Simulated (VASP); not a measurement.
# SnSe (P4/nmm) in VASP: further runs

The runs below take SnSe through single point, with r2SCAN.

Program: VASP 6.6.1. These are calculated values, not measurements. Logs are shortened: lines on timing, memory, paths and dates and some standing lists are left out, and cuts for length are marked.

## 1. The cell of the first run

Symmetry: P4/nmm, No. 129, tetragonal system. The conventional cell has a = 4.524 Å, b = 4.524 Å, c = 9.862 Å, α = 90.00°, β = 90.00°, γ = 90.00°. Sn (site symmetry 4mm) has 5 Se at 2.40 to 3.20 Å within 3.3 Å. Se (site symmetry 4mm) has 5 Sn at 2.40 to 3.20 Å within 3.3 Å.

## 2. Single point, r2SCAN

Input file POSCAR:

```
SnSe
1.0
    4.5238795632      0.0000000000      0.0000000000
    0.0000000000      4.5238795632      0.0000000000
    0.0000000000      0.0000000000      9.8621361340
Sn Se
2 2
Direct
    0.5000000000      0.0000000000      0.3722291100
    0.0000000000      0.5000000000      0.6277708900
    0.5000000000      0.0000000000      0.6160394900
    0.0000000000      0.5000000000      0.3839605100
```

Input file INCAR.step1:

```
SYSTEM = SnSe
PREC     = Accurate       ! precision mode
ENCUT    = 520            ! plane-wave cutoff, eV
ISMEAR   = 0              ! smearing method
SIGMA    = 0.05           ! smearing width, eV
LREAL    = .False.        ! projectors in reciprocal space
LASPH    = .True.         ! aspherical terms in the spheres
NELM     = 80             ! most SCF steps
NBANDS   = 28             ! bands
GGA      = PE             ! functional
ALGO     = Normal         ! electronic algorithm
EDIFF    = 1E-4           ! SCF threshold, eV
LWAVE    = .True.         ! write WAVECAR
LCHARG   = .False.        ! write CHGCAR
```

Input file INCAR.step2:

```
SYSTEM = SnSe
PREC     = Accurate       ! precision mode
ENCUT    = 520            ! plane-wave cutoff, eV
EDIFF    = 1E-6           ! SCF threshold, eV
ISMEAR   = 0              ! smearing method
SIGMA    = 0.05           ! smearing width, eV
LREAL    = .False.        ! projectors in reciprocal space
LASPH    = .True.         ! aspherical terms in the spheres
NELM     = 80             ! most SCF steps
ALGO     = Normal         ! electronic algorithm
ISIF     = 2              ! what is computed and relaxed
LWAVE    = .False.        ! write WAVECAR
LCHARG   = .True.         ! write CHGCAR
METAGGA  = R2SCAN         ! meta-GGA
LMIXTAU  = .True.       
LELF     = .True.         ! ELF
LVHAR    = .True.       
NBANDS   = 28             ! bands
ISTART   = 1
```

Input file KPOINTS:

```
regular mesh
0
Gamma
  8 8 4
  0 0 0
```

Potentials or basis: VASP PAW PBE potentials, release 64 (Sn_d, Se).

Run with:

```
cat potpaw_PBE.64/Sn_d/POTCAR potpaw_PBE.64/Se/POTCAR > POTCAR
cp INCAR.step1 INCAR
mpirun -np 1 vasp_std > vasp.out
cp INCAR.step2 INCAR
mpirun -np 1 vasp_std > vasp.out
```

OUTCAR:

```text
SYSTEM = SnSe
   PREC = Accurate
   ENCUT = 520
   EDIFF = 1E-6
   ISMEAR = 0
   LREAL = .False.
   LASPH = .True.
   NELM = 80
   ISIF = 2
   METAGGA = R2SCAN
   ISTART = 1

 ion  position               nearest neighbor table
   1  0.500  0.000  0.372-   3 2.40   4 3.20   4 3.20   4 3.20   4 3.20
   2  0.000  0.500  0.628-   4 2.40   3 3.20   3 3.20   3 3.20   3 3.20
   3  0.500  0.000  0.616-   1 2.40   2 3.20   2 3.20   2 3.20   2 3.20
   4  0.000  0.500  0.384-   2 2.40   1 3.20   1 3.20   1 3.20   1 3.20

  LATTYP: Found a simple tetragonal cell.
 ALAT       =     4.5238795632
 C/A-ratio  =     2.1800173935

  Lattice vectors:

 A1 = (   4.5238795632,   0.0000000000,   0.0000000000)
 A2 = (   0.0000000000,   4.5238795632,   0.0000000000)
 A3 = (   0.0000000000,   0.0000000000,   9.8621361340)

Analysis of symmetry for initial positions (statically):
=====================================================================
 Subroutine PRICEL returns:
 Original cell was already a primitive cell.

 Routine SETGRP: Setting up the symmetry group for a
 simple tetragonal supercell.

 Subroutine GETGRP returns: Found 16 space group operations
 (whereof  8 operations were pure point group operations)
 out of a pool of 16 trial point group operations.

The static configuration has the point symmetry D_2d.
 The point group associated with its full space group is D_4h.

Analysis of symmetry for dynamics (positions and initial velocities):
=====================================================================
 Subroutine PRICEL returns:
 Original cell was already a primitive cell.

 Routine SETGRP: Setting up the symmetry group for a
 simple tetragonal supercell.

 Subroutine GETGRP returns: Found 16 space group operations
 (whereof  8 operations were pure point group operations)
 out of a pool of 16 trial point group operations.

The dynamic configuration has the point symmetry D_2d.
 The point group associated with its full space group is D_4h.

 Subroutine INISYM returns: Found 16 space group operations
 (whereof  8 operations are pure point group operations),
 and found     1 'primitive' translations

----------------------------------------------------------------------------------------

                                     Primitive cell

  volume of cell :     201.8334

  direct lattice vectors                    reciprocal lattice vectors
     4.523879563  0.000000000  0.000000000     0.221049209  0.000000000  0.000000000
     0.000000000  4.523879563  0.000000000     0.000000000  0.221049209  0.000000000
     0.000000000  0.000000000  9.862136134     0.000000000  0.000000000  0.101397911

  length of vectors
     4.523879563  4.523879563  9.862136134     0.221049209  0.221049209  0.101397911

  position of ions in fractional coordinates (direct lattice)
     0.500000000  0.000000000  0.372229110
     0.000000000  0.500000000  0.627770890
     0.500000000  0.000000000  0.616039490
     0.000000000  0.500000000  0.383960510

  ion indices of the primitive-cell ions
   primitive index   ion index
                 1           1
                 2           2
                 3           3
                 4           4

----------------------------------------------------------------------------------------

 KPOINTS: regular mesh

Automatic generation of k-mesh.
 Grid dimensions read from file:
 generate k-points for:    8    8    4

 Generating k-lattice:

  Cartesian coordinates                     Fractional coordinates (reciprocal lattice)
     0.027631151  0.000000000  0.000000000     0.125000000  0.000000000  0.000000000
     0.000000000  0.027631151  0.000000000     0.000000000  0.125000000  0.000000000
     0.000000000  0.000000000  0.025349478     0.000000000  0.000000000  0.250000000

  Length of vectors
     0.027631151  0.027631151  0.025349478

  Shift w.r.t. Gamma in fractional coordinates (k-lattice)
     0.000000000  0.000000000  0.000000000

 Subroutine IBZKPT returns following result:
 ===========================================

 Found     45 irreducible k-points:

 Following reciprocal coordinates:
            Coordinates               Weight
  0.000000  0.000000  0.000000      1.000000
  0.125000  0.000000  0.000000      4.000000
  0.250000  0.000000  0.000000      4.000000
  0.375000  0.000000  0.000000      4.000000
  0.500000  0.000000  0.000000      2.000000
  0.125000  0.125000  0.000000      4.000000
[... 16 lines left out ...]
  0.375000  0.125000  0.250000     16.000000
  0.500000  0.125000  0.250000      8.000000
 [... further k-points ...]
   k-points           NKPTS =     45   k-points in BZ     NKDIM =     45   number of bands    NBANDS=     28
   number of dos      NEDOS =    301   number of ions     NIONS =      4
   total plane-waves  NPLWV = 103680
   dimension x,y,z NGX =    36 NGY =   36 NGZ =   80
   dimension x,y,z NGXF=    72 NGYF=   72 NGZF=  160
   ions per type =               2   2
   NGX,Y,Z   is equivalent  to a cutoff of  13.23, 13.23, 13.49 a.u.
   NGXF,Y,Z  is equivalent  to a cutoff of  26.46, 26.46, 26.97 a.u.
 SYSTEM =  SnSe
   PREC   = accura    normal or accurate (medium, high low for compatibility)
   ISTART =      1    job   : 0-new  1-cont  2-samecut
   ICHARG =      0    charge: 1-file 2-atom 10-const
   ISPIN  =      1    spin polarized calculation?
   LNONCOLLINEAR =      F non collinear calculations
   LSORBIT =      F    spin-orbit coupling
   LASPH  =      T    aspherical Exc in radial PAW
   ENCUT  =  520.0 eV  38.22 Ry    6.18 a.u.   8.41  8.41 18.34*2*pi/ulx,y,z
   NELM   =     80;   NELMIN=  2; NELMDL=  0     # of ELM steps
   EDIFF  = 0.1E-05   stopping-criterion for ELM
   LREAL  =      F    real-space projection
   EDIFFG = 0.1E-04   stopping-criterion for IOM
   NSW    =      0    number of steps for IOM
   IBRION =     -1    ionic relax: 0-MD 1-quasi-New 2-CG
   NFREE  =      0    steps in history (QN), initial steepest desc. (CG)
   ISIF   =      2    stress and relaxation
   ISYM   =      2    0-nonsym 1-usesym 2-fastsym
   POTIM  = 0.5000    time-step for ionic-motion
   TEBEG  =    0.0;   TEEND  =   0.0 temperature during run
   PSTRESS=    0.0 pullay stress
   NELECT =      40.0000    total number of electrons
   NUPDOWN=      -1.0000    fix difference up-down
   EMIN   =  10.00;   EMAX   =-10.00  energy-range for DOS
   EFERMI =   0.00;   METHOD = LEGACY
   ISMEAR =     0;   SIGMA  =   0.05  broadening in eV -4-tet -1-fermi 0-gaus
   EFERMI_NEDOS =   21; number of points for ismear=-14 and -15
   IALGO  =     38    algorithm
   IMIX   =      4    mixing-type and parameters
     AMIX     =   0.40;   BMIX     =  1.00
     AMIX_MAG =   1.60;   BMIX_MAG =  1.00
  volume/ion in A,a.u.               =      50.46       340.51
  Fermi-wavevector in a.u.,A,eV,Ry     =   0.954473  1.803693 12.395171  0.911019
  Thomas-Fermi vector in A             =   2.083223
   LORBIT       =      0    0 simple, 1 ext, 2 COOP (PROOUT), +10 PAW based schemes
   METAGGA = R2SCAN    functional components
   LHFCALC =     F    Hartree Fock is set to
   AEXX    =    0.0000 exact exchange contribution
   IVDW    =     0    specifies the selected vdW correction
   LEPSILON=     F    determine dielectric tensor
   LRPA    =     F    only Hartree local field effects (RPA)
 non-spin polarized calculation
 Gauss-broadening in eV      SIGMA  =   0.05
  energy-cutoff  :      520.00
  volume of cell :      201.83
 maximum number of plane-waves:      5476
 NGX is ok and might be reduce to    36

 number of electron      40.0000018 magnetization

 Free energy of the ion-electron system (eV)
  ---------------------------------------------------
  ext. energy  EPLUGINS =         0.00000000
  ---------------------------------------------------
  free energy    TOTEN  =       -78.87161138 eV

  energy without entropy =      -78.87161138  energy(sigma->0) =      -78.87161138

 E-fermi :   0.2343     XC(G=0):  -6.3469

 val. band max:       -0.0538575264   @ k =   0.3750   0.0000   0.5000
 cond. band min:       1.6300542284   @ k =   0.3750   0.0000   0.5000
 fundamental gap:      1.6839117548
 Fermi energy:         0.2342679025

 k-point     1 :       0.0000    0.0000    0.0000
  band No.  band energies     occupation
      1     -21.5756      2.00000
      2     -21.5714      2.00000
      3     -21.5681      2.00000
      4     -21.5596      2.00000
      5     -21.5386      2.00000
      6     -21.4989      2.00000
[... 20 lines left out ...]
     27       5.8356      0.00000
     28       6.6698      0.00000

 k-point     2 :       0.1250    0.0000    0.0000
  band No.  band energies     occupation
      1     -21.5747      2.00000
      2     -21.5716      2.00000
      3     -21.5677      2.00000
      4     -21.5607      2.00000
      5     -21.5366      2.00000
      6     -21.5000      2.00000
[... 20 lines left out ...]
     27       5.5606      0.00000
     28       6.8481      0.00000

 k-point     3 :       0.2500    0.0000    0.0000
  band No.  band energies     occupation
      1     -21.5723      2.00000
      2     -21.5718      2.00000
      3     -21.5669      2.00000
      4     -21.5636      2.00000
      5     -21.5313      2.00000
      6     -21.5033      2.00000
[... 20 lines left out ...]
     27       6.0742      0.00000
     28       6.6791      0.00000

 k-point     4 :       0.3750    0.0000    0.0000
  band No.  band energies     occupation
      1     -21.5715      2.00000
      2     -21.5695      2.00000
      3     -21.5670      2.00000
      4     -21.5666      2.00000
      5     -21.5238      2.00000
      6     -21.5087      2.00000
[... 578 lines left out ...]
     27       6.6387      0.00000
     28       6.7045      0.00000

 k-point    23 :       0.3750    0.1250    0.2500
  band No.  band energies     occupation
      1     -21.5728      2.00000
      2     -21.5693      2.00000
      3     -21.5685      2.00000
      4     -21.5659      2.00000
      5     -21.5218      2.00000
      6     -21.5082      2.00000
[... 20 lines left out ...]
     27       6.7558      0.00000
     28       7.2066      0.00000

 k-point    24 :       0.5000    0.1250    0.2500
  band No.  band energies     occupation
      1     -21.5718      2.00000
      2     -21.5718      2.00000
      3     -21.5666      2.00000
      4     -21.5666      2.00000
      5     -21.5145      2.00000
      6     -21.5145      2.00000
[... 20 lines left out ...]
     27       7.0573      0.00000
     28       7.0573      0.00000

 [... further k-points ...]

------------------------ aborting loop because EDIFF is reached ----------------------------------------

  FORCE on cell =-STRESS in cart. coord.  units (eV):
  Direction    XX          YY          ZZ          XY          YZ          ZX
  --------------------------------------------------------------------------------------
  -------------------------------------------------------------------------------------
  Total       -2.4924001     -2.4924001     11.4365304      0.0000000      0.0000000      0.0000000
  in kB      -19.7849648    -19.7849648     90.7845212      0.0000000      0.0000000      0.0000000
  external PRESSURE =      17.0715305 kB  Pullay stress =       0.0000000 kB

 VOLUME and BASIS-vectors are now :
 -----------------------------------------------------------------------------
  energy-cutoff  :      520.00
  volume of cell :      201.83
      direct lattice vectors                 reciprocal lattice vectors
     4.523879563  0.000000000  0.000000000     0.221049209  0.000000000  0.000000000
     0.000000000  4.523879563  0.000000000     0.000000000  0.221049209  0.000000000
     0.000000000  0.000000000  9.862136134     0.000000000  0.000000000  0.101397911

 POSITION                                       TOTAL-FORCE (eV/Angst)
 -----------------------------------------------------------------------------------
      2.26194      0.00000      3.67097         0.000000      0.000000     -2.318582
      0.00000      2.26194      6.19116         0.000000     -0.000000      2.318582
      2.26194      0.00000      6.07547        -0.000000      0.000000      2.462982
      0.00000      2.26194      3.78667         0.000000      0.000000     -2.462982
 -----------------------------------------------------------------------------------
    total drift:                                0.000000      0.000000      0.000000

  FREE ENERGIE OF THE ION-ELECTRON SYSTEM (eV)
  ---------------------------------------------------
  free  energy   TOTEN  =       -78.8716113772 eV

  energy  without entropy=      -78.8716113772  energy(sigma->0) =      -78.87161138
```

Wall time 8.8 min (1 thread of Intel Xeon 6975P-C (Granite Rapids), shared host); peak memory 0.49 GiB.

Results:

| Property | Result |
| --- | --- |
| Free energy | -78.8716 eV |
| Pressure | 1.7 GPa |
| Largest force | 2.463 eV/Å |
| Band gap on the k mesh | 1.68 eV |

Forces in eV/Å, atoms in the order of the input:
```
Sn   0.000  0.000 -2.319
Sn   0.000  0.000  2.319
Se   0.000  0.000  2.463
Se   0.000  0.000 -2.463
```

Stress tensor (GPa, compression positive):
```
-1.98  0.00  0.00
 0.00 -1.98  0.00
 0.00  0.00  9.08
```

Caveat: the stress differs along the axes, from -2 to 9 GPa; the PAW data sets were made with another functional, which shifts forces and pressure a little; spin-orbit coupling is left out, which moves the levels of the heavy elements. A k mesh can miss the band edges.

## 3. Single point, r2SCAN

Input file POSCAR:

```
SnSe
1.0
    4.0326474969      0.0000000000      0.0000000000
    0.0000000000      4.0326474969      0.0000000000
    0.0000000000      0.0000000000     12.4111647320
Sn Se
2 2
Direct
    0.5000000000      0.0000000000      0.3722291100
    0.0000000000      0.5000000000      0.6277708900
    0.5000000000      0.0000000000      0.6160394900
    0.0000000000      0.5000000000      0.3839605100
```

Input file INCAR.step1:

```
SYSTEM = SnSe
PREC = Accurate ; ENCUT = 520
ISMEAR = 0 ; SIGMA = 0.05
LREAL = .FALSE. ; LASPH = .TRUE.
NELM = 100 ; NBANDS = 28
GGA = PE ; ALGO = Normal
EDIFF = 1E-4 ; LWAVE = .TRUE.
LCHARG = .FALSE.
```

Input file INCAR.step2:

```
SYSTEM = SnSe
PREC = Accurate ; ENCUT = 520
EDIFF = 1E-6 ; ISMEAR = 0
SIGMA = 0.05 ; LREAL = .FALSE.
LASPH = .TRUE. ; NELM = 100
ALGO = Normal ; ISIF = 2
LWAVE = .FALSE. ; LCHARG = .FALSE.
METAGGA = R2SCAN ; LMIXTAU = .TRUE.
NBANDS = 28 ; ISTART = 1
```

Input file KPOINTS:

```
regular mesh
0
G
  8 8 4
  0 0 0
```

Potentials or basis: VASP PAW PBE potentials, release 64 (Sn_d, Se).

Run with:

```
cat potpaw_PBE.64/Sn_d/POTCAR potpaw_PBE.64/Se/POTCAR > POTCAR
cp INCAR.step1 INCAR
mpirun -np 1 vasp_std > vasp.out
cp INCAR.step2 INCAR
mpirun -np 1 vasp_std > vasp.out
```

Run time: 11 min. Hardware: 1 thread of Intel Xeon 6975P-C (Granite Rapids), shared host; peak memory 0.45 GiB.

It converged, with:

* Free energy: -78.9765 eV
* Largest force: 0.675 eV/Å
* Band gap on the k mesh: 0.63 eV (least direct gap 1.01 eV)

Forces in eV/Å, atoms in the order of the input:
```
Sn   0.000  0.000  0.376
Sn   0.000  0.000 -0.376
Se   0.000  0.000 -0.675
Se   0.000  0.000  0.675
```

Levels at points of the mesh, in eV from the valence-band top:
| k point | band 18 | band 19 | band 20 | band 21 | band 22 | band 23 |
| --- | --- | --- | --- | --- | --- | --- |
| (0.00, 0.00, 0.00) | -3.00 | -3.00 | -1.42 | 0.92 | 3.10 | 3.80 |
| (0.50, 0.00, 0.00) | -2.09 | -0.04 | -0.04 | 1.38 | 1.38 | 1.83 |
| (0.50, 0.50, 0.00) | -5.03 | -2.42 | -2.42 | 2.37 | 2.37 | 4.16 |
| (0.00, 0.00, 0.50) | -3.00 | -3.00 | -1.42 | 0.88 | 3.67 | 3.80 |
| (0.50, 0.00, 0.50) | -2.09 | -0.04 | -0.04 | 1.38 | 1.38 | 1.83 |
| (0.50, 0.50, 0.50) | -5.03 | -2.42 | -2.42 | 2.37 | 2.37 | 4.17 |

Caveat: there is no dipole correction, which matters where the two faces differ; semilocal functionals underestimate gaps, and a narrow one can read as zero; the PAW data sets were made with another functional, which shifts forces and pressure a little; spin-orbit coupling is left out, which moves the levels of the heavy elements.
